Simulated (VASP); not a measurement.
Here is a VASP 6.6.1 calculation.

The input INCAR:

```
ALGO = Normal ; EDIFF = 1E-6
ENCUT = 520 ; GGA = PE
ISIF = 2 ; ISMEAR = 0
LASPH = T ; LCHARG = F
LREAL = F ; LWAVE = F
NBANDS = 31 ; NELM = 100
PREC = Accurate ; SIGMA = 0.1
```

Contents of KPOINTS:

```
k-points
0
Gamma
  16 16 6
```

Contents of POSCAR:

```
Ti3Pt
1.0
    3.1591704641      0.0000000000      0.0000000000
    0.0000000000      3.1591704641      0.0000000000
    0.0000000000      0.0000000000      6.5550382364
Ti Pt
3 1
Direct
    0.5000000000      0.5000000000      0.7576060591
    0.0000000000      0.0000000000      0.5000000000
    0.5000000000      0.5000000000      0.2423939409
    0.0000000000      0.0000000000      0.0000000000
```

Potentials or basis: VASP PAW PBE potentials, release 64 (Ti_sv, Pt).

Launch:

```sh
$ cat potpaw_PBE.64/Ti_sv/POTCAR potpaw_PBE.64/Pt/POTCAR > POTCAR
$ mpirun -np 1 vasp_std > vasp.out
```

Problem. What does it give for the band gap on the k mesh?

Solution. Zero (bands 23 and 24 overlap by 1.58 eV).

Problem. Predict the pressure.

Solution. -0.2 GPa.

Caveat: spin-orbit coupling is left out, which moves the levels of the heavy elements.

The PBE single point behind this (4 atoms in its input) took 5.2 min of wall time on one MPI rank of Intel Xeon Platinum 8488C (Sapphire Rapids). The host was shared, so the time is rough.
